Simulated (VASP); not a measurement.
Here is a VASP 6.6.1 calculation.

INCAR

```
SYSTEM = TiH
PREC     = Accurate       ! precision mode
ENCUT    = 500            ! plane-wave cutoff, eV
EDIFF    = 1E-6           ! SCF threshold, eV
ISMEAR   = 1              ! smearing method
SIGMA    = 0.1            ! smearing width, eV
LREAL    = .False.        ! projectors in reciprocal space
LASPH    = .True.         ! aspherical terms in the spheres
NELM     = 120            ! most SCF steps
ALGO     = Normal         ! electronic algorithm
ISIF     = 2              ! what is computed and relaxed
LWAVE    = .False.        ! write WAVECAR
LCHARG   = .False.        ! write CHGCAR
GGA      = PS             ! functional
NBANDS   = 21             ! bands
GGA_COMPAT= .False.
```

File KPOINTS:

```
Automatic mesh
0
Gamma
  5 5 4
  0 0 0
```

File POSCAR:

```
TiH
1.0
    2.9425693064      0.0000000000      0.0000000000
    0.0000000000      2.9425693064      0.0000000000
    0.0000000000      0.0000000000      4.5605137087
Ti H
2 2
Direct
    0.5308100000      0.0181700000      0.4781000000
    0.9962100000      0.5131300000      0.0159000000
    0.0089300000      0.9767900000      0.2512800000
    0.0058400000      0.9969000000      0.7335500000
```

Potentials or basis: VASP PAW PBE potentials, release 64 (Ti_sv, H).

The run is started by

```console
$ cat potpaw_PBE.64/Ti_sv/POTCAR potpaw_PBE.64/H/POTCAR > POTCAR
$ mpirun -np 1 vasp_std > vasp.out
```

Question: Estimate the band gap on the k mesh.

Answer: Zero (bands 13 and 14 overlap by 0.39 eV).

Question: Predict the pressure.

Answer: -1.0 GPa.

Question: What does it give for the largest force?

Answer: 1.504 eV/Å.

Forces in eV/Å, atoms in the order of the input:
```
Ti  -0.970 -0.140  0.889
Ti   0.224 -0.793 -1.257
H    0.447  0.761 -0.060
H    0.299  0.172  0.428
```

Caveat: the k points lie up to 0.43 Å⁻¹ apart; the PAW data sets were made with another functional, which shifts forces and pressure a little.

Time and hardware: the PBEsol single point behind this (4 atoms in its input) took 48 s (wall time) on one MPI rank of Intel Xeon 8259CL. The host was shared with other jobs, which can slow a run.
